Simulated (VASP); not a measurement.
# Zn2SnO3 (R32) in VASP: single point with PBE

Aim: the single point of Zn2SnO3 with PBE.

Program: VASP 6.6.1. These are calculated values, not measurements. Logs are shortened: lines on timing, memory, paths and dates and some standing lists are left out, and cuts for length are marked.

**1. The cell of the first run**

It takes space group R32 (No. 155, trigonal). The conventional cell has a = 5.991 Å, b = 5.991 Å, c = 11.925 Å, α = 90.00°, β = 90.00°, γ = 120.00°. Within 2.5 Å of Zn (site symmetry 3) lie 3 O at 1.91 Å. Sn (site symmetry 32) has 3 O at 2.19 Å within 2.9 Å. O (site symmetry 2) has 2 Zn at 1.91 Å and 1 Sn at 2.19 Å within 2.5 Å.

The cell was generated, and may not be a known phase.

**2. Single point, PBE**

Contents of INCAR:

```
ALGO     = Normal         # electronic algorithm
EDIFF    = 1E-6           # SCF threshold, eV
ENCUT    = 600            # plane-wave cutoff, eV
GGA      = PE             # functional
GGA_COMPAT= False        
ISIF     = 2              # what is computed and relaxed
ISMEAR   = 0              # smearing method
LASPH    = True           # aspherical terms in the spheres
LCHARG   = True           # write CHGCAR
LELF     = True           # ELF
LREAL    = False          # projectors in reciprocal space
LVHAR    = True         
LWAVE    = False          # write WAVECAR
NBANDS   = 37             # bands
NELM     = 120            # most SCF steps
PREC     = Accurate       # precision mode
SIGMA    = 0.15           # smearing width, eV
```

Contents of KPOINTS:

```
k-points
0
Gamma
  3 3 3
```

Contents of POSCAR:

```
Zn2SnO3
1.0
    2.9956552214      1.7295423502      3.9748349638
   -2.9956552214      1.7295423502      3.9748349638
    0.0000000000     -3.4590846953      3.9748349660
Zn Sn O
2 1 3
Direct
    0.6658491122      0.6658491122      0.6658491122
    0.3341508878      0.3341508878      0.3341508878
    0.0000000000      0.0000000000      0.0000000000
    0.6348877140      0.3651122860      0.0000000000
    0.0000000000      0.6348877140      0.3651122860
    0.3651122860      0.0000000000      0.6348877140
```

Potentials or basis: VASP PAW PBE potentials, release 64 (Zn, Sn_d, O).

Launch:

```bash
> cat potpaw_PBE.64/Zn/POTCAR potpaw_PBE.64/Sn_d/POTCAR potpaw_PBE.64/O/POTCAR > POTCAR
> mpirun -np 1 vasp_std > vasp.out
```

OUTCAR:

```text
EDIFF = 1E-6
   ENCUT = 600
   GGA = PE
   ISIF = 2
   ISMEAR = 0
   LASPH = True
   LREAL = False
   NELM = 120
   PREC = Accurate

 ion  position               nearest neighbor table
   1  0.666  0.666  0.666-   6 1.91   5 1.91   4 1.91
   2  0.334  0.334  0.334-   5 1.91   6 1.91   4 1.91
   3  0.000  0.000  0.000-   4 2.19   5 2.19   6 2.19
   4  0.635  0.365  0.000-   1 1.91   2 1.91   3 2.19
   5  0.000  0.635  0.365-   2 1.91   1 1.91   3 2.19
   6  0.365  0.000  0.635-   1 1.91   2 1.91   3 2.19

  LATTYP: Found a trigonal (rhomboedric) cell.
 ALAT       =     5.2692105610
 COS(alpha) =     0.3535684512

  Lattice vectors:

 A1 = (   2.9956552214,   1.7295423502,   3.9748349638)
 A2 = (  -2.9956552214,   1.7295423502,   3.9748349638)
 A3 = (   0.0000000000,  -3.4590846953,   3.9748349660)

Analysis of symmetry for initial positions (statically):
=====================================================================
 Subroutine PRICEL returns:
 Original cell was already a primitive cell.

 Routine SETGRP: Setting up the symmetry group for a
 trigonal (rhombohedral) supercell.

 Subroutine GETGRP returns: Found  6 space group operations
 (whereof  6 operations were pure point group operations)
 out of a pool of 12 trial point group operations.

The static configuration has the point symmetry D_3 .

Analysis of symmetry for dynamics (positions and initial velocities):
=====================================================================
 Subroutine PRICEL returns:
 Original cell was already a primitive cell.

 Routine SETGRP: Setting up the symmetry group for a
 trigonal (rhombohedral) supercell.

 Subroutine GETGRP returns: Found  6 space group operations
 (whereof  6 operations were pure point group operations)
 out of a pool of 12 trial point group operations.

The dynamic configuration has the point symmetry D_3 .

 Subroutine INISYM returns: Found  6 space group operations
 (whereof  6 operations are pure point group operations),
 and found     1 'primitive' translations

----------------------------------------------------------------------------------------

                                     Primitive cell

  volume of cell :     123.5644

  direct lattice vectors                    reciprocal lattice vectors
     2.995655221  1.729542350  3.974834964     0.166908393  0.096364606  0.083860924
    -2.995655221  1.729542350  3.974834964    -0.166908393  0.096364606  0.083860924
     0.000000000 -3.459084695  3.974834966     0.000000000 -0.192729212  0.083860924

  length of vectors
     5.269210561  5.269210561  5.269210561     0.210183738  0.210183738  0.210183738

  position of ions in fractional coordinates (direct lattice)
     0.665849112  0.665849112  0.665849112
     0.334150888  0.334150888  0.334150888
     0.000000000  0.000000000  0.000000000
     0.634887714  0.365112286  1.000000000
     1.000000000  0.634887714  0.365112286
     0.365112286  1.000000000  0.634887714

  ion indices of the primitive-cell ions
   primitive index   ion index
                 1           1
                 2           2
                 3           3
                 4           4
                 5           5
                 6           6

----------------------------------------------------------------------------------------

 KPOINTS: k-points

Automatic generation of k-mesh.
 Grid dimensions read from file:
 generate k-points for:    3    3    3

 Generating k-lattice:

  Cartesian coordinates                     Fractional coordinates (reciprocal lattice)
     0.055636131  0.032121535  0.027953641     0.333333333 -0.000000000 -0.000000000
    -0.055636131  0.032121535  0.027953641    -0.000000000  0.333333333 -0.000000000
     0.000000000 -0.064243071  0.027953641    -0.000000000 -0.000000000  0.333333333

  Length of vectors
     0.070061246  0.070061246  0.070061246

  Shift w.r.t. Gamma in fractional coordinates (k-lattice)
     0.000000000  0.000000000  0.000000000

 Subroutine IBZKPT returns following result:
 ===========================================

 Found      6 irreducible k-points:

 Following reciprocal coordinates:
            Coordinates               Weight
  0.000000  0.000000  0.000000      1.000000
  0.333333 -0.000000  0.000000      6.000000
  0.333333  0.333333  0.000000      6.000000
 -0.333333  0.333333  0.000000      6.000000
  0.333333  0.333333  0.333333      2.000000
 -0.333333  0.333333  0.333333      6.000000
   k-points           NKPTS =      6   k-points in BZ     NKDIM =      6   number of bands    NBANDS=     37
   number of dos      NEDOS =    301   number of ions     NIONS =      6
   total plane-waves  NPLWV =  74088
   dimension x,y,z NGX =    42 NGY =   42 NGZ =   42
   dimension x,y,z NGXF=    84 NGYF=   84 NGZF=   84
   ions per type =               2   1   3
   NGX,Y,Z   is equivalent  to a cutoff of  13.25, 13.25, 13.25 a.u.
   NGXF,Y,Z  is equivalent  to a cutoff of  26.50, 26.50, 26.50 a.u.
 SYSTEM =  unknown system
   PREC   = accura    normal or accurate (medium, high low for compatibility)
   ISTART =      0    job   : 0-new  1-cont  2-samecut
   ICHARG =      2    charge: 1-file 2-atom 10-const
   ISPIN  =      1    spin polarized calculation?
   LNONCOLLINEAR =      F non collinear calculations
   LSORBIT =      F    spin-orbit coupling
   LASPH  =      T    aspherical Exc in radial PAW
   ENCUT  =  600.0 eV  44.10 Ry    6.64 a.u.  10.52 10.52 10.52*2*pi/ulx,y,z
   NELM   =    120;   NELMIN=  2; NELMDL= -5     # of ELM steps
   EDIFF  = 0.1E-05   stopping-criterion for ELM
   LREAL  =      F    real-space projection
   EDIFFG = 0.1E-04   stopping-criterion for IOM
   NSW    =      0    number of steps for IOM
   IBRION =     -1    ionic relax: 0-MD 1-quasi-New 2-CG
   NFREE  =      0    steps in history (QN), initial steepest desc. (CG)
   ISIF   =      2    stress and relaxation
   ISYM   =      2    0-nonsym 1-usesym 2-fastsym
   POTIM  = 0.5000    time-step for ionic-motion
   TEBEG  =    0.0;   TEEND  =   0.0 temperature during run
   PSTRESS=    0.0 pullay stress
   NELECT =      56.0000    total number of electrons
   NUPDOWN=      -1.0000    fix difference up-down
   EMIN   =  10.00;   EMAX   =-10.00  energy-range for DOS
   EFERMI =   0.00;   METHOD = LEGACY
   ISMEAR =     0;   SIGMA  =   0.15  broadening in eV -4-tet -1-fermi 0-gaus
   EFERMI_NEDOS =   21; number of points for ismear=-14 and -15
   IALGO  =     38    algorithm
   IMIX   =      4    mixing-type and parameters
     AMIX     =   0.40;   BMIX     =  1.00
     AMIX_MAG =   1.60;   BMIX_MAG =  1.00
  volume/ion in A,a.u.               =      20.59       138.98
  Fermi-wavevector in a.u.,A,eV,Ry     =   1.257495  2.376322 21.514818  1.581294
  Thomas-Fermi vector in A             =   2.391151
   LORBIT       =      0    0 simple, 1 ext, 2 COOP (PROOUT), +10 PAW based schemes
   GGA     = PE    functional components
   LHFCALC =     F    Hartree Fock is set to
   AEXX    =    0.0000 exact exchange contribution
   IVDW    =     0    specifies the selected vdW correction
   LEPSILON=     F    determine dielectric tensor
   LRPA    =     F    only Hartree local field effects (RPA)
 non-spin polarized calculation
 Gauss-broadening in eV      SIGMA  =   0.15
  energy-cutoff  :      600.00
  volume of cell :      123.56
 maximum number of plane-waves:      4141
 NGX is ok and might be reduce to    42

 number of electron      55.9999989 magnetization

 Free energy of the ion-electron system (eV)
  ---------------------------------------------------
  ext. energy  EPLUGINS =         0.00000000
  ---------------------------------------------------
  free energy    TOTEN  =       -27.14234647 eV

  energy without entropy =      -27.14234647  energy(sigma->0) =      -27.14234647

 E-fermi :   1.9708     XC(G=0):  -8.3862

 val. band max:        1.2809178757   @ k =  -0.3333   0.3333   0.3333
 cond. band min:       2.7682508908   @ k =   0.3333  -0.0000   0.0000
 fundamental gap:      1.4873330151
 Fermi energy:         1.9708249127

 k-point     1 :       0.0000    0.0000    0.0000
  band No.  band energies     occupation
      1     -20.0103      2.00000
      2     -19.8728      2.00000
      3     -19.8728      2.00000
      4     -19.8594      2.00000
      5     -19.8594      2.00000
      6     -16.9191      2.00000
[... 29 lines left out ...]
     36       8.3352      0.00000
     37       8.9276      0.00000

 k-point     2 :       0.3333   -0.0000    0.0000
  band No.  band energies     occupation
      1     -20.0060      2.00000
      2     -19.8729      2.00000
      3     -19.8724      2.00000
      4     -19.8600      2.00000
      5     -19.8588      2.00000
      6     -16.7687      2.00000
[... 29 lines left out ...]
     36       8.4868      0.00000
     37       9.2737      0.00000

 k-point     3 :       0.3333    0.3333    0.0000
  band No.  band energies     occupation
      1     -20.0066      2.00000
      2     -19.8727      2.00000
      3     -19.8721      2.00000
      4     -19.8606      2.00000
      5     -19.8584      2.00000
      6     -16.7573      2.00000
[... 29 lines left out ...]
     36       9.1712      0.00000
     37       9.9842      0.00000

 k-point     4 :      -0.3333    0.3333    0.0000
  band No.  band energies     occupation
      1     -20.0042      2.00000
      2     -19.8727      2.00000
      3     -19.8722      2.00000
      4     -19.8598      2.00000
      5     -19.8592      2.00000
      6     -16.5663      2.00000
[... 29 lines left out ...]
     36       8.4465      0.00000
     37      10.0579      0.00000

 k-point     5 :       0.3333    0.3333    0.3333
  band No.  band energies     occupation
      1     -20.0119      2.00000
      2     -19.8722      2.00000
      3     -19.8721      2.00000
      4     -19.8600      2.00000
      5     -19.8594      2.00000
      6     -16.8857      2.00000
[... 29 lines left out ...]
     36       8.5300      0.00000
     37       9.3839      0.00000

 k-point     6 :      -0.3333    0.3333    0.3333
  band No.  band energies     occupation
      1     -20.0071      2.00000
      2     -19.8723      2.00000
      3     -19.8722      2.00000
      4     -19.8604      2.00000
      5     -19.8587      2.00000
      6     -16.7358      2.00000
[... 29 lines left out ...]
     36       9.5007      0.00000
     37       9.7589      0.00000

------------------------ aborting loop because EDIFF is reached ----------------------------------------

  FORCE on cell =-STRESS in cart. coord.  units (eV):
  Direction    XX          YY          ZZ          XY          YZ          ZX
  --------------------------------------------------------------------------------------
  -------------------------------------------------------------------------------------
  Total        0.4209866      0.4209866      0.2394981      0.0000000     -0.0000000      0.0000000
  in kB        5.4586525      5.4586525      3.1054122      0.0000000     -0.0000000      0.0000000
  external PRESSURE =       4.6742391 kB  Pullay stress =       0.0000000 kB

 VOLUME and BASIS-vectors are now :
 -----------------------------------------------------------------------------
  energy-cutoff  :      600.00
  volume of cell :      123.56
      direct lattice vectors                 reciprocal lattice vectors
     2.995655221  1.729542350  3.974834964     0.166908393  0.096364606  0.083860924
    -2.995655221  1.729542350  3.974834964    -0.166908393  0.096364606  0.083860924
     0.000000000 -3.459084695  3.974834966     0.000000000 -0.192729212  0.083860924

 POSITION                                       TOTAL-FORCE (eV/Angst)
 -----------------------------------------------------------------------------------
      0.00000      0.00000      7.93992         0.000000      0.000000      0.036705
      0.00000      0.00000      3.98458         0.000000     -0.000000     -0.036705
      0.00000      0.00000      0.00000         0.000000      0.000000     -0.000000
      0.80815      1.72954      3.97483         0.053243     -0.000000      0.000000
     -1.90190     -0.16489      3.97483        -0.026622      0.046110     -0.000000
      1.09375     -1.56465      3.97483        -0.026622     -0.046110      0.000000
 -----------------------------------------------------------------------------------
    total drift:                                0.000000      0.000000      0.000000

  FREE ENERGIE OF THE ION-ELECTRON SYSTEM (eV)
  ---------------------------------------------------
  free  energy   TOTEN  =       -27.1423464669 eV

  energy  without entropy=      -27.1423464669  energy(sigma->0) =      -27.14234647
```

It took 1.8 min on 1 thread of Intel Xeon 8481C, shared host; peak memory 0.26 GiB.

What came out:

```
Free energy            : -27.1423 eV
Pressure               : 0.5 GPa
Largest force          : 0.053 eV/Å
Band gap on the k mesh : 1.49 eV (least direct gap 1.58 eV)
```

Forces on the atoms (eV/Å):
```
Zn   0.000  0.000  0.037
Zn   0.000  0.000 -0.037
Sn   0.000  0.000  0.000
O    0.053  0.000  0.000
O   -0.027  0.046  0.000
O   -0.027 -0.046  0.000
```

Stress tensor (GPa, compression positive):
```
0.55 0.00 0.00
0.00 0.55 0.00
0.00 0.00 0.31
```

Caveat: the k points lie up to 0.44 Å⁻¹ apart; spin-orbit coupling is left out, which moves the levels of the heavy elements.
